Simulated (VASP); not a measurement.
Write the native input for VASP 6.6.1 that does the following.

* Task: single point
* Functional: PBEsol
* Potentials or basis: VASP PAW PBE potentials, release 64 (Ge_d, C, N)
* Cutoff: 600 eV
* k mesh: 6 × 6 × 6
* Occupations: gaussian, width 0.05 eV
* Spin: no spin polarisation
* Dipole correction: no
* Further INCAR settings: ALGO = Normal; EDIFF = 1e-06; NBANDS = 22

The structure of GeCN2 lies in POSCAR:

```
GeCN2
1.0
    1.7937903700      1.0356453500      4.9219572100
   -1.7937903700      1.0356453500      4.9219572100
    0.0000000000     -2.0712907100      4.9219572100
Ge C N
1 1 2
Direct
    0.0000000000      0.0000000000      0.0000000000
    0.5000000000      0.5000000000      0.5000000000
    0.4160956000      0.4160956000      0.4160956000
    0.5839044000      0.5839044000      0.5839044000
```

One way to write it, as run:

INCAR

```
ALGO = Normal
EDIFF = 1E-6
ENCUT = 600
GGA = PS
GGA_COMPAT = F
ISIF = 2
ISMEAR = 0
LASPH = T
LCHARG = F
LREAL = F
LWAVE = F
NBANDS = 22
NELM = 120
PREC = Accurate
SIGMA = 0.05
```

KPOINTS

```
k-points
0
Gamma
  6 6 6
```

Potentials or basis: VASP PAW PBE potentials, release 64 (Ge_d, C, N).

Launch:

```bash
$ cat potpaw_PBE.64/Ge_d/POTCAR potpaw_PBE.64/C/POTCAR potpaw_PBE.64/N/POTCAR > POTCAR
$ mpirun -np 1 vasp_std > vasp.out
```

Results of the run:

| Property | Result |
| --- | --- |
| Pressure | -3.2 GPa |
| Largest force | 0.183 eV/Å |
| Band gap on the k mesh | 0.92 eV (least direct gap 1.94 eV) |

Caveat: the cell stands under tension; the PAW data sets were made with another functional, which shifts forces and pressure a little.

Run time: 65 s on 1 thread of Intel Xeon 8481C, on a shared host, peak memory 0.35 GiB.
